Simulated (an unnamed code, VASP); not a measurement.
# Two plane-wave programs on C

```
C
1.0
    -2.42911    2.42911    2.42911
     2.42911   -2.42911    2.42911
     2.42911    2.42911   -2.42911
C
8
Direct
  0.32408 0.98548 0.01162
  0.67592 0.66140 0.68754
  0.00000 0.33708 0.01162
  0.00000 0.98548 0.31368
  0.00000 0.66292 0.98838
  0.32408 0.33860 0.31246
  0.67592 0.01452 0.98838
  0.00000 0.01452 0.68632
```

Change from the starting cell: mode 12 (991.2 1/cm) frozen in, largest displacement +0.090 Å.

Alike in both runs: task single point; functional r2SCAN; k mesh 8 × 8 × 8; occupations gaussian, width 0.05 eV; no spin polarisation.

|  | VASP | unnamed code |
| --- | --- | --- |
| version | VASP 6.6.1 | unnamed code |
| potentials or method | VASP PAW PBE potentials, release 64 (C) | scalar-relativistic, plane waves, PAW |
| plane-wave cutoff (eV) | 520 | 500 |
| valence electrons in the cell | 32 | 32 |

The unnamed code gave:

```
gap on the k mesh at the Fermi level (eV)                     : 1.53
least direct gap on the mesh (eV)                             : 2.79
pressure (GPa)                                                : 1.6
traceless stress, the component that is largest in VASP (GPa) : -2.03
rms of the force components (eV/Å)                            : 1.960
```

Q: Estimate VASP's values.

A: gap on the k mesh at the Fermi level (eV): 1.52; least direct gap on the mesh (eV): 2.76; pressure (GPa): 2.5; traceless stress, the component that is largest in VASP (GPa): -2.06; rms of the force components (eV/Å): 1.961.

VASP's potentials were made for PBE, not for r2SCAN. Atom by atom the forces differ by 0.028 eV/Å (rms over components).

How long it took:

- unnamed code: 13 s of wall time on 2 threads of an Arm Neoverse V2, started by `dft run input.yaml --threads 2 --pin off --max-ram 5120MiB --backend cpu --events-out ev --progress --plain --runs-dir out`.

Each time is that of a single run on a shared host, so it is rough. A time includes anything else that the run computed. The unnamed code was a development build.
